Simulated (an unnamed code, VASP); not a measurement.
# Two plane-wave programs on Ba

```
Ba
1.0
     6.40528    0.00000    0.00000
    -3.20264    5.54714    0.00000
     0.00000    0.00000    5.47766
Ba
2
Direct
  0.00000 0.00000 0.26667
  0.00000 0.00000 0.73333
```

Alike in both runs: task relaxation of cell and atoms; functional PBE; k mesh 3 × 3 × 4; occupations gaussian, width 0.1 eV; no spin polarisation.

|  | VASP | unnamed code |
| --- | --- | --- |
| version | VASP 6.6.1 | unnamed code |
| potentials or method | VASP PAW PBE potentials, release 64 (Ba_sv), cutoff 600 eV | scalar-relativistic, plane waves, PAW |
| valence electrons in the cell | 20 | 20 |

|  | VASP | unnamed code | unnamed code less VASP |
| --- | --- | --- | --- |
| gap on the k mesh at the Fermi level, each at its own relaxed structure (eV) | none | none | - |
| relaxed volume (Å³/atom) | 56.40 | 55.30 | -1.094 |
| relaxed cell length with the largest relative difference (Å) | 7.571 | 7.515 | -0.0562 |

A gap of «none» marks a metal or a gap that the smearing closes.

The k mesh is coarse, so the values compare programs but aren't converged. Neither program's run includes spin-orbit coupling. Noted on VASP's run: the volume moved by over 15 %.

How long it took:

|  | VASP | unnamed code |
| --- | --- | --- |
| wall time | not given | 17 s |
| run on | 1 core | 1 thread |
| processor | Intel Xeon 6975P-C (Granite Rapids) | Intel Xeon 6975P-C (Granite Rapids) |
| launch command | `mpirun -np 1 vasp_std > vasp.out` | `dft run input.yaml --threads 1 --pin off --max-ram 2560MiB --backend cpu --events-out ev --progress --plain --runs-dir out` |

Each time is that of a single run on a host shared with other jobs, which can slow it. The unnamed code's time covers its whole relaxation, of 14 steps. The unnamed code was a development build.
